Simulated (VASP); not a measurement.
# Fe (P-1) in VASP: single point with PBEsol+U

Aim: the single point of Fe with PBEsol+U.

All numbers are computed with VASP 6.6.1; they aren't measurements. Logs are shortened: lines on timing, memory, paths and dates and some standing lists are left out, and cuts for length are marked.

## 1. The cell of the first run

The typed cell holds 2 atoms: a = 2.415 Å, b = 2.647 Å, c = 4.273 Å, α = 89.96°, β = 89.90°, γ = 63.01°.

## 2. Single point, PBEsol+U, collinear spin, ferromagnetic start

POSCAR

```
Fe
1.0
    2.4153734936      0.0000000000      0.0000000000
    1.2012560615      2.3586740141      0.0000000000
    0.0072576999     -0.0001609533      4.2730867543
Fe
2
Direct
    0.1369953700      0.2294846600      0.2499991000
    0.8630046300      0.7705153400      0.7500009000
```

INCAR.step1

```
  PREC = Accurate
  ENCUT = 520
  EDIFF = 1E-6
  ISMEAR = -1
  SIGMA = 0.05
  LREAL = F
  LASPH = T
  NELM = 200
  ALGO = Normal
  ISIF = 2
  LWAVE = F
  LCHARG = T
  ISPIN = 2
  MAGMOM = 3 3
  LMAXMIX = 4
  LDAU = T
  LDAUTYPE = 2
  LDAUL = 2
  LDAUU = 4
  LDAUJ = 0
  LDAUPRINT = 1
  GGA = PS
  NBANDS = 19
  GGA_COMPAT = F
  NEDOS = 2001
  LORBIT = 11
```

KPOINTS.step1

```
Automatic mesh
0
Gamma
  12 11 6
```

INCAR.step2

```
  PREC = Accurate
  ENCUT = 520
  EDIFF = 1E-6
  ISMEAR = -5
  SIGMA = 0.05
  LREAL = F
  LASPH = T
  NELM = 200
  ALGO = Normal
  ISIF = 2
  LWAVE = F
  LCHARG = F
  ISPIN = 2
  MAGMOM = 3 3
  LORBIT = 11
  LMAXMIX = 4
  LDAU = T
  LDAUTYPE = 2
  LDAUL = 2
  LDAUU = 4
  LDAUJ = 0
  LDAUPRINT = 1
  GGA = PS
  NBANDS = 19
  NEDOS = 2001
  ICHARG = 11
  GGA_COMPAT = F
```

KPOINTS.step2

```
Automatic mesh
0
Gamma
  18 17 9
```

Potentials or basis: VASP PAW PBE potentials, release 64 (Fe).

Command:

```
cat potpaw_PBE.64/Fe/POTCAR > POTCAR
cp INCAR.step1 INCAR
cp KPOINTS.step1 KPOINTS
mpirun -np 1 vasp_std > vasp.out
cp INCAR.step2 INCAR
cp KPOINTS.step2 KPOINTS
mpirun -np 1 vasp_std > vasp.out
```

OUTCAR:

```text
PREC = Accurate
   ENCUT = 520
   EDIFF = 1E-6
   ISMEAR = -5
   LREAL = F
   LASPH = T
   NELM = 200
   ISIF = 2
   ISPIN = 2
   LORBIT = 11
   GGA = PS
   ICHARG = 11

 ion  position               nearest neighbor table
   1  0.137  0.229  0.250-   2 2.49   2 2.49   2 2.68   2 2.68   2 2.68   2 2.69
   2  0.863  0.771  0.750-   1 2.49   1 2.49   1 2.68   1 2.68   1 2.68   1 2.69

  LATTYP: Found a triclinic cell.
 ALAT       =     2.4153734936
 B/A-ratio  =     1.0958772326
 C/A-ratio  =     1.7691230496
 COS(alpha) =     0.0007372433
 COS(beta)  =     0.0016984653
 COS(gamma) =     0.4538260193

  Lattice vectors:

 A1 = (   2.4153734936,   0.0000000000,   0.0000000000)
 A2 = (   1.2012560615,   2.3586740141,   0.0000000000)
 A3 = (   0.0072576999,  -0.0001609533,   4.2730867543)

Analysis of symmetry for initial positions (statically):
=====================================================================
 Subroutine PRICEL returns:
 Original cell was already a primitive cell.

 Routine SETGRP: Setting up the symmetry group for a
 triclinic supercell.

 Subroutine GETGRP returns: Found  2 space group operations
 (whereof  2 operations were pure point group operations)
 out of a pool of  2 trial point group operations.

The static configuration has the point symmetry S_2 .

Analysis of symmetry for dynamics (positions and initial velocities):
=====================================================================
 Subroutine PRICEL returns:
 Original cell was already a primitive cell.

 Routine SETGRP: Setting up the symmetry group for a
 triclinic supercell.

 Subroutine GETGRP returns: Found  2 space group operations
 (whereof  2 operations were pure point group operations)
 out of a pool of  2 trial point group operations.

The dynamic configuration has the point symmetry S_2 .

Analysis of structural, dynamic, and magnetic symmetry:
=====================================================================
 Subroutine PRICEL returns:
 Original cell was already a primitive cell.

 Routine SETGRP: Setting up the symmetry group for a
 triclinic supercell.

 Subroutine GETGRP returns: Found  2 space group operations
 (whereof  2 operations were pure point group operations)
 out of a pool of  2 trial point group operations.

The overall configuration has the point symmetry S_2 .

 Subroutine INISYM returns: Found  2 space group operations
 (whereof  2 operations are pure point group operations),
 and found     1 'primitive' translations

----------------------------------------------------------------------------------------

                                     Primitive cell

  volume of cell :      24.3441

  direct lattice vectors                    reciprocal lattice vectors
     2.415373494  0.000000000  0.000000000     0.414014645 -0.210854743 -0.000711133
     1.201256062  2.358674014  0.000000000     0.000000000  0.423967023  0.000015969
     0.007257700 -0.000160953  4.273086754     0.000000000  0.000000000  0.234022864

  length of vectors
     2.415373494  2.646952820  4.273092921     0.464616352  0.423967023  0.234022864

  position of ions in fractional coordinates (direct lattice)
     0.136995370  0.229484660  0.249999100
     0.863004630  0.770515340  0.750000900

  ion indices of the primitive-cell ions
   primitive index   ion index
                 1           1
                 2           2

----------------------------------------------------------------------------------------

 KPOINTS: Automatic mesh

Automatic generation of k-mesh.
 Grid dimensions read from file:
 generate k-points for:   18   17    9

 Generating k-lattice:

  Cartesian coordinates                     Fractional coordinates (reciprocal lattice)
     0.023000814 -0.011714152 -0.000039507     0.055555556  0.000000000  0.000000000
     0.000000000  0.024939237  0.000000939     0.000000000  0.058823529 -0.000000000
     0.000000000  0.000000000  0.026002540     0.000000000  0.000000000  0.111111111

  Length of vectors
     0.025812020  0.024939237  0.026002540
[... 85 lines left out ...]
   GGA     = PS    functional components
   LHFCALC =     F    Hartree Fock is set to
   AEXX    =    0.0000 exact exchange contribution
   IVDW    =     0    specifies the selected vdW correction
   LEPSILON=     F    determine dielectric tensor
   LRPA    =     F    only Hartree local field effects (RPA)
 spin polarized calculation
 Fermi weights with tetrahedron method with Bloechl corrections
  energy-cutoff  :      520.00
  volume of cell :       24.34
 maximum number of plane-waves:       679
 NGX is ok and might be reduce to    18

atom =   1  type =  1  l = 2

 onsite density matrix

spin component  1

  0.9369  0.0000  0.0006 -0.0000  0.0009
  0.0000  0.9360 -0.0000 -0.0002  0.0000
  0.0006 -0.0000  0.9266  0.0000  0.0043
 -0.0000 -0.0002  0.0000  0.9416  0.0000
  0.0009  0.0000  0.0043  0.0000  0.9293

spin component  2

  0.2114 -0.0001 -0.0013 -0.0000 -0.0011
 -0.0001  0.2331  0.0001  0.0001 -0.0000
 -0.0013  0.0001  0.4948 -0.0006 -0.1508
 -0.0000  0.0001 -0.0006  0.1548  0.0004
 -0.0011 -0.0000 -0.1508  0.0004  0.4618

 occupancies and eigenvectors

  o =  0.1548  v =  0.0000  0.0000  0.0000  0.0000  0.0000  0.0002 -0.0012  0.0015  1.0000 -0.0004      0.0000  0.0000  0.0000  0.0000  0.0000  0.0000  0.0000  0.0000  0.0000  0.0000
  o =  0.2114  v =  0.0000  0.0000  0.0000  0.0000  0.0000  0.9999  0.0042  0.0100 -0.0002  0.0104      0.0000  0.0000  0.0000  0.0000  0.0000  0.0000  0.0000  0.0000  0.0000  0.0000
  o =  0.2331  v =  0.0000  0.0000  0.0000  0.0000  0.0000  0.0042 -1.0000  0.0006 -0.0012  0.0003      0.0000  0.0000  0.0000  0.0000  0.0000  0.0000  0.0000  0.0000  0.0000  0.0000
  o =  0.3267  v =  0.0000  0.0000  0.0000  0.0000  0.0000  0.0144 -0.0005 -0.6673  0.0006 -0.7446      0.0000  0.0000  0.0000  0.0000  0.0000  0.0000  0.0000  0.0000  0.0000  0.0000
  o =  0.6300  v =  0.0000  0.0000  0.0000  0.0000  0.0000 -0.0005  0.0003  0.7447 -0.0014 -0.6674      0.0000  0.0000  0.0000  0.0000  0.0000  0.0000  0.0000  0.0000  0.0000  0.0000
  o =  0.9234  v = -0.0024 -0.0015 -0.8060  0.0004  0.5919  0.0000  0.0000  0.0000  0.0000  0.0000      0.0000  0.0000  0.0000  0.0000  0.0000  0.0000  0.0000  0.0000  0.0000  0.0000
  o =  0.9323  v = -0.2172  0.0028  0.5782 -0.0053  0.7864  0.0000  0.0000  0.0000  0.0000  0.0000      0.0000  0.0000  0.0000  0.0000  0.0000  0.0000  0.0000  0.0000  0.0000  0.0000
  o =  0.9360  v = -0.0011 -0.9996  0.0026 -0.0278  0.0011  0.0000  0.0000  0.0000  0.0000  0.0000      0.0000  0.0000  0.0000  0.0000  0.0000  0.0000  0.0000  0.0000  0.0000  0.0000
  o =  0.9372  v = -0.9761  0.0005 -0.1267  0.0004 -0.1765  0.0000  0.0000  0.0000  0.0000  0.0000      0.0000  0.0000  0.0000  0.0000  0.0000  0.0000  0.0000  0.0000  0.0000  0.0000
  o =  0.9416  v =  0.0008  0.0277 -0.0035 -0.9996 -0.0041  0.0000  0.0000  0.0000  0.0000  0.0000      0.0000  0.0000  0.0000  0.0000  0.0000  0.0000  0.0000  0.0000  0.0000  0.0000

atom =   2  type =  1  l = 2

 onsite density matrix

spin component  1

  0.9369  0.0000  0.0006 -0.0000  0.0009
  0.0000  0.9360 -0.0000 -0.0002  0.0000
  0.0006 -0.0000  0.9266  0.0000  0.0043
 -0.0000 -0.0002  0.0000  0.9416  0.0000
  0.0009  0.0000  0.0043  0.0000  0.9293

spin component  2

  0.2114 -0.0001 -0.0013 -0.0000 -0.0011
 -0.0001  0.2331  0.0001  0.0001 -0.0000
 -0.0013  0.0001  0.4948 -0.0006 -0.1508
 -0.0000  0.0001 -0.0006  0.1548  0.0004
 -0.0011 -0.0000 -0.1508  0.0004  0.4618

 occupancies and eigenvectors

  o =  0.1548  v =  0.0000  0.0000  0.0000  0.0000  0.0000  0.0002 -0.0012  0.0015  1.0000 -0.0004      0.0000  0.0000  0.0000  0.0000  0.0000  0.0000  0.0000  0.0000  0.0000  0.0000
  o =  0.2114  v =  0.0000  0.0000  0.0000  0.0000  0.0000  0.9999  0.0042  0.0100 -0.0002  0.0104      0.0000  0.0000  0.0000  0.0000  0.0000  0.0000  0.0000  0.0000  0.0000  0.0000
  o =  0.2331  v =  0.0000  0.0000  0.0000  0.0000  0.0000  0.0042 -1.0000  0.0006 -0.0012  0.0003      0.0000  0.0000  0.0000  0.0000  0.0000  0.0000  0.0000  0.0000  0.0000  0.0000
  o =  0.3267  v =  0.0000  0.0000  0.0000  0.0000  0.0000  0.0144 -0.0005 -0.6673  0.0006 -0.7446      0.0000  0.0000  0.0000  0.0000  0.0000  0.0000  0.0000  0.0000  0.0000  0.0000
  o =  0.6300  v =  0.0000  0.0000  0.0000  0.0000  0.0000 -0.0005  0.0003  0.7447 -0.0014 -0.6674      0.0000  0.0000  0.0000  0.0000  0.0000  0.0000  0.0000  0.0000  0.0000  0.0000
  o =  0.9234  v = -0.0024 -0.0015 -0.8060  0.0004  0.5919  0.0000  0.0000  0.0000  0.0000  0.0000      0.0000  0.0000  0.0000  0.0000  0.0000  0.0000  0.0000  0.0000  0.0000  0.0000
  o =  0.9323  v = -0.2172  0.0028  0.5782 -0.0053  0.7864  0.0000  0.0000  0.0000  0.0000  0.0000      0.0000  0.0000  0.0000  0.0000  0.0000  0.0000  0.0000  0.0000  0.0000  0.0000
  o =  0.9360  v = -0.0011 -0.9996  0.0026 -0.0278  0.0011  0.0000  0.0000  0.0000  0.0000  0.0000      0.0000  0.0000  0.0000  0.0000  0.0000  0.0000  0.0000  0.0000  0.0000  0.0000
  o =  0.9372  v = -0.9761  0.0005 -0.1267  0.0004 -0.1765  0.0000  0.0000  0.0000  0.0000  0.0000      0.0000  0.0000  0.0000  0.0000  0.0000  0.0000  0.0000  0.0000  0.0000  0.0000
  o =  0.9416  v =  0.0008  0.0277 -0.0035 -0.9996 -0.0041  0.0000  0.0000  0.0000  0.0000  0.0000      0.0000  0.0000  0.0000  0.0000  0.0000  0.0000  0.0000  0.0000  0.0000  0.0000

 number of electron      16.0000002 magnetization       5.8697451

 Free energy of the ion-electron system (eV)
  ---------------------------------------------------
  ext. energy  EPLUGINS =         0.00000000
  ---------------------------------------------------
  free energy    TOTEN  =       -11.66583645 eV

  energy without entropy =      -11.66583645  energy(sigma->0) =      -11.66583645

 E-fermi :   5.6749     XC(G=0): -12.8340

 val. band max:        5.8719360719   @ k =  -0.0556   0.4706   0.1111
 cond. band min:       5.5364719523   @ k =   0.2222   0.4118   0.4444
 fundamental gap:     -0.3354641196
 Fermi energy:         5.6748569712

 spin component 1

 k-point     1 :       0.0000    0.0000    0.0000
  band No.  band energies     occupation
      1      -3.1191      1.00000
      2      -0.9044      1.00000
      3       0.6508      1.00000
      4       0.8453      1.00000
      5       1.1337      1.00000
      6       1.2115      1.00000
[... 517 lines left out ...]
     18      24.5446      0.00000
     19      25.9527      0.00000

 [... further k-points ...]

 Fermi energy:         5.6748569712

 spin component 2

 k-point     1 :       0.0000    0.0000    0.0000
  band No.  band energies     occupation
      1      -2.8322      1.00000
      2       1.8472      1.00000
      3       4.1946      1.00000
      4       4.8391      1.00000
      5       5.0232      1.00000
      6       6.4086      0.00000
[... 517 lines left out ...]
     18      26.1141      0.00000
     19      27.4030      0.00000

 [... further k-points ...]

------------------------ aborting loop because EDIFF is reached ----------------------------------------

  FORCE on cell =-STRESS in cart. coord.  units (eV):
  Direction    XX          YY          ZZ          XY          YZ          ZX
  --------------------------------------------------------------------------------------
  -------------------------------------------------------------------------------------
  Total        0.1880589      0.6791381      0.6669257     -0.0188082      0.0015155      0.0050025
  in kB       12.3768590     44.6966298     43.8928837     -1.2378375      0.0997393      0.3292329
  external PRESSURE =      33.6554575 kB  Pullay stress =       0.0000000 kB

 VOLUME and BASIS-vectors are now :
 -----------------------------------------------------------------------------
  energy-cutoff  :      520.00
  volume of cell :       24.34
      direct lattice vectors                 reciprocal lattice vectors
     2.415373494  0.000000000  0.000000000     0.414014645 -0.210854743 -0.000711133
     1.201256062  2.358674014  0.000000000     0.000000000  0.423967023  0.000015969
     0.007257700 -0.000160953  4.273086754     0.000000000  0.000000000  0.234022864

 POSITION                                       TOTAL-FORCE (eV/Angst)
 -----------------------------------------------------------------------------------
      0.60838      0.54124      1.06827         0.004290     -0.034567     -0.000160
      3.01551      1.81727      3.20482        -0.004290      0.034567      0.000160
 -----------------------------------------------------------------------------------
    total drift:                                0.000000     -0.000000      0.000000

  FREE ENERGIE OF THE ION-ELECTRON SYSTEM (eV)
  ---------------------------------------------------
  free  energy   TOTEN  =       -11.6658364468 eV

  energy  without entropy=      -11.6658364468  energy(sigma->0) =      -11.66583645

 total charge

# of ion       s       p       d       tot
------------------------------------------
    1        0.484   0.511   6.196   7.192
    2        0.484   0.511   6.196   7.192
--------------------------------------------------
tot          0.969   1.022  12.393  14.384

 magnetization (x)

# of ion       s       p       d       tot
------------------------------------------
    1       -0.020  -0.081   3.126   3.025
    2       -0.020  -0.081   3.126   3.025
--------------------------------------------------
tot         -0.040  -0.163   6.251   6.049
```

Wall time 16 min (1 thread of Oxide Virtual Turin-like, shared host); peak memory 0.87 GiB.

Results:

```yaml
Net_moment: 5.87 μB per cell
Site_moments: Fe +3.02 μB
Valence_electrons_inside_the_program's_atomic_spheres: Fe 7.19
```

Eigenvalues of the final occupation matrices:
```
    site  spin  trace               eigenvalues
site 1 d     1   4.67  0.92 0.93 0.94 0.94 0.94
site 1 d     2   1.56  0.15 0.21 0.23 0.33 0.63
site 2 d     1   4.67  0.92 0.93 0.94 0.94 0.94
site 2 d     2   1.56  0.15 0.21 0.23 0.33 0.63
```

Caveat: the PAW data sets were made with another functional, which shifts forces and pressure a little; the U is typed as a test and isn't derived for this compound.
